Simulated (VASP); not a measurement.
# Sn (Im-3m) in VASP: phonons with PBEsol+D3(BJ)

Aim: the phonons of Sn with PBEsol+D3(BJ).

Everything below comes from runs of VASP 6.6.1. Logs are shortened: lines on timing, memory, paths and dates and some standing lists are left out, and cuts for length are marked.

## (1) The cell of the first run

The structure is cubic, space group Im-3m (No. 229). The conventional cell has a = 3.789 Å, b = 3.789 Å, c = 3.789 Å, α = 90.00°, β = 90.00°, γ = 90.00°. Within 4.3 Å of Sn (site symmetry m-3m) lie 14 Sn at 3.28 to 3.79 Å.

This isn't the form of Sn at room conditions, which is tetragonal (white tin).

## (2) Phonons, PBEsol+D3(BJ)

Input file INCAR:

```
PREC = Accurate
ENCUT = 500
EDIFF = 1E-8
ISMEAR = 1
SIGMA = 0.1
LREAL = False
LASPH = True
NELM = 120
ALGO = Normal
ISIF = 2
LWAVE = False
LCHARG = False
GGA = PS
IVDW = 12
IBRION = 6
NFREE = 2
POTIM = 0.015
NSW = 1
GGA_COMPAT = False
```

Input file KPOINTS:

```
Automatic mesh
0
Gamma
  12 12 12
```

Input file POSCAR:

```
Sn
1.0
   -1.8946520000      1.8946520000      1.8946520000
    1.8946520000     -1.8946520000      1.8946520000
    1.8946520000      1.8946520000     -1.8946520000
Sn
1
Direct
    0.0000000000      0.0000000000      0.0000000000
```

Potentials or basis: VASP PAW PBE potentials, release 64 (Sn_d).

Started as:

```
cat potpaw_PBE.64/Sn_d/POTCAR > POTCAR
mpirun -np 1 vasp_std > vasp.out
```

OUTCAR:

```text
PREC = Accurate
   ENCUT = 500
   EDIFF = 1E-8
   ISMEAR = 1
   LREAL = False
   LASPH = True
   NELM = 120
   ISIF = 2
   GGA = PS
   IVDW = 12
   IBRION = 6
   NFREE = 2
   POTIM = 0.015
   NSW = 1
 IVDW          = 12

 ion  position               nearest neighbor table
   1  0.000  0.000  0.000-

  LATTYP: Found a body centered cubic cell.
 ALAT       =     3.7893040000

  Lattice vectors:

 A1 = (  -1.8946520000,   1.8946520000,   1.8946520000)
 A2 = (   1.8946520000,  -1.8946520000,   1.8946520000)
 A3 = (   1.8946520000,   1.8946520000,  -1.8946520000)

Analysis of symmetry for initial positions (statically):
=====================================================================
 Subroutine PRICEL returns:
 Original cell was already a primitive cell.

 Routine SETGRP: Setting up the symmetry group for a
 body centered cubic supercell.

 Subroutine GETGRP returns: Found 48 space group operations
 (whereof 48 operations were pure point group operations)
 out of a pool of 48 trial point group operations.

The static configuration has the point symmetry O_h .

Analysis of symmetry for dynamics (positions and initial velocities):
=====================================================================
 Subroutine PRICEL returns:
 Original cell was already a primitive cell.

 Routine SETGRP: Setting up the symmetry group for a
 body centered cubic supercell.

 Subroutine GETGRP returns: Found 48 space group operations
 (whereof 48 operations were pure point group operations)
 out of a pool of 48 trial point group operations.

The dynamic configuration has the point symmetry O_h .

 Subroutine INISYM returns: Found 48 space group operations
 (whereof 48 operations are pure point group operations),
 and found     1 'primitive' translations

----------------------------------------------------------------------------------------

                                     Primitive cell

  volume of cell :      27.2050

  direct lattice vectors                    reciprocal lattice vectors
    -1.894652000  1.894652000  1.894652000     0.000000000  0.263900706  0.263900706
     1.894652000 -1.894652000  1.894652000     0.263900706  0.000000000  0.263900706
     1.894652000  1.894652000 -1.894652000     0.263900706  0.263900706  0.000000000

  length of vectors
     3.281633527  3.281633527  3.281633527     0.373211957  0.373211957  0.373211957

  position of ions in fractional coordinates (direct lattice)
[... 117 lines left out ...]

 number of electron      13.9999996 magnetization

 Free energy of the ion-electron system (eV)
  ---------------------------------------------------
  ext. energy  EPLUGINS =         0.00000000
  ---------------------------------------------------
  free energy    TOTEN  =        -4.22510992 eV

  energy without entropy =       -4.22541099  energy(sigma->0) =       -4.22521028

------------------------ aborting loop because EDIFF is reached ----------------------------------------

 Edisp (eV)   -0.38882

 E8    (eV) :    -0.2741
[... 69 lines left out ...]
--------------------------------------- Ionic step        3  -------------------------------------------

 number of electron      14.0000000 magnetization

 Free energy of the ion-electron system (eV)
  ---------------------------------------------------
  ext. energy  EPLUGINS =         0.00000000
  ---------------------------------------------------
  free energy    TOTEN  =        -4.22511229 eV

  energy without entropy =       -4.22541335  energy(sigma->0) =       -4.22521264

 E-fermi :   7.9292     XC(G=0): -10.5028

 val. band max:        7.9203335502   @ k =   0.1667   0.1667   0.0833
 cond. band min:       8.0342690818   @ k =  -0.3333   0.3333   0.2500
 fundamental gap:      0.1139355316
 Fermi energy:         7.9291789665

 k-point     1 :       0.0000    0.0000    0.0000
  band No.  band energies     occupation
      1     -13.5383      2.00000
      2     -13.5383      2.00000
      3     -13.5383      2.00000
      4     -13.3988      2.00000
      5     -13.3988      2.00000
      6      -3.1768      2.00000
      7      15.8555      0.00000
      8      15.8555      0.00000
      9      15.8555      0.00000
     10      20.0362      0.00000
     11      20.0362      0.00000
[... 309 lines left out ...]
 k-point    24 :       0.4167    0.0833    0.0833
  band No.  band energies     occupation
      1     -13.5712      2.00000
      2     -13.5089      2.00000
      3     -13.4060      2.00000
      4     -13.4045      2.00000
      5     -13.3382      2.00000
      6       1.7152      2.00000
      7       3.8347      2.00000
      8       9.7534     -0.00000
      9      11.2446      0.00000
     10      18.2258      0.00000
     11      18.7292      0.00000

 [... further k-points ...]

------------------------ aborting loop because EDIFF is reached ----------------------------------------

 Edisp (eV)   -0.38882

 E8    (eV) :    -0.2741
[... 24 lines left out ...]
  FREE ENERGIE OF THE ION-ELECTRON SYSTEM (eV)
  ---------------------------------------------------
  free  energy   TOTEN  =        -4.6139363443 eV

  energy  without entropy=       -4.6142374072  energy(sigma->0) =       -4.61403670

 INTERNAL STRAIN TENSORS FROM DISPLACED ATOMS
 ============================================

 INTERNAL STRAIN TENSOR FOR ION    1 for displacements in x,y,z  (eV/Angst):
          X           Y           Z          XY          YZ          ZX
  --------------------------------------------------------------------------------
  x     0.00000     0.00000     0.00000     0.00000     0.00000     0.00000
  y     0.00000     0.00000     0.00000     0.00000     0.00000     0.00000
  z     0.00000     0.00000     0.00000     0.00000     0.00000     0.00000

 Eigenvectors and eigenvalues of the dynamical matrix
 ----------------------------------------------------

   1 f  =    0.000000 THz     0.000000 2PiTHz    0.000000 cm-1     0.000000 meV
             X         Y         Z           dx          dy          dz
      0.000000  0.000000  0.000000     0.887217    0.461353    0.000000

   2 f  =    0.000000 THz     0.000000 2PiTHz    0.000000 cm-1     0.000000 meV
             X         Y         Z           dx          dy          dz
      0.000000  0.000000  0.000000     0.461353   -0.887217    0.000000

   3 f  =    0.000000 THz     0.000000 2PiTHz    0.000000 cm-1     0.000000 meV
             X         Y         Z           dx          dy          dz
      0.000000  0.000000  0.000000     0.000000    0.000000    1.000000

 ELASTIC MODULI CONTR FROM IONIC RELAXATION (kBar)
 Direction    XX          YY          ZZ          XY          YZ          ZX
 --------------------------------------------------------------------------------
 XX           0.0000      0.0000      0.0000      0.0000      0.0000      0.0000
 YY           0.0000      0.0000      0.0000      0.0000      0.0000      0.0000
 ZZ           0.0000      0.0000      0.0000      0.0000      0.0000      0.0000
 XY           0.0000      0.0000      0.0000      0.0000      0.0000      0.0000
 YZ           0.0000      0.0000      0.0000      0.0000      0.0000      0.0000
 ZX           0.0000      0.0000      0.0000      0.0000      0.0000      0.0000
 --------------------------------------------------------------------------------
```

stdout:

```text
POSCAR found type information on POSCAR Sn
 POSCAR found :  1 types and       1 ions
 scaLAPACK will be used
 -----------------------------------------------------------------------------
|                                                                             |
|                                                                             |
|     You enforced a specific xc type in the INCAR file but a different       |
|     I HOPE YOU KNOW WHAT YOU ARE DOING!                                     |
|                                                                             |
 -----------------------------------------------------------------------------

 LDA part: xc-table for (Slater+PW92), standard interpolation
 POSCAR, INCAR and KPOINTS ok, starting setup
 FFT: planning ... GRIDC
 FFT: planning ... GRID_SOFT
 FFT: planning ... GRID
 WAVECAR not read
 entering main loop
 Found     1 degrees of freedom:
 Finite differences POTIM= 0.01500 DOF=   1
 bond charge predicted
 Finite differences progress:
 bond charge predicted
 Finite differences progress:
```

It took 25 s on 1 thread of Intel Xeon (Emerald Rapids), shared host; peak memory 0.17 GiB.

What came out:

```yaml
Dispersion_energy_per_atom: -0.389 eV
```

Caveat: spin-orbit coupling is left out, which moves the levels of the heavy elements.
